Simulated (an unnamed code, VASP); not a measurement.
**Two plane-wave programs on Ti3BiO3**

```
Ti Bi O
1.0
     7.28982    0.00000    0.00000
    -3.64491    6.31317    0.00000
     0.00000    0.00000    2.84364
Ti Bi O
3 1 3
Cartesian
  1.2992 4.9589 1.4218
  -1.2992 4.9589 1.4218
  0.0000 2.7086 1.4218
  0.0000 0.0000 0.0000
  0.0000 5.7305 0.0000
  -1.3179 3.4479 0.0000
  1.3179 3.4479 0.0000
```

Alike in both runs: task relaxation of cell and atoms; functional PBE; k mesh 6 × 6 × 12; occupations gaussian, width 0.1 eV; no spin polarisation.

|  | VASP | unnamed code |
| --- | --- | --- |
| version | VASP 6.6.1 | unnamed code |
| potentials or method | VASP PAW PBE potentials, release 64 (Ti_sv, Bi_d, O) | scalar-relativistic, plane waves, PAW |
| plane-wave cutoff (eV) | 600 | 420 |
| valence electrons in the cell | 69 | 69 |

The unnamed code gave:

```
gap on the k mesh at the Fermi level, each at its own relaxed structure (eV)  : none
relaxed volume (Å³/atom)                                                      : 18.58
relaxed length of the cell vector where the two differ most in proportion (Å) : 7.261
```

**Question.** What did VASP give for the same quantities?

**Answer.** gap on the k mesh at the Fermi level, each at its own relaxed structure (eV): none; relaxed volume (Å³/atom): 18.54; relaxed length of the cell vector where the two differ most in proportion (Å): 7.251.

A gap of «none» marks a metal or a gap that the smearing closes. The unnamed code's warnings: xc potential rough in thin density.

Spin-orbit coupling is off throughout.

Cost of the runs:

- unnamed code: 72 s of wall time on 1 thread of an Intel Xeon 6975P-C (Granite Rapids), started by `dft run input.yaml --threads 1 --pin off --max-ram 2560MiB --backend cpu --events-out ev --progress --plain --runs-dir out`.

Each run was timed once on a host shared with other jobs, which can slow it. The unnamed code's time covers its whole relaxation, of 4 steps. The unnamed code was a development build.
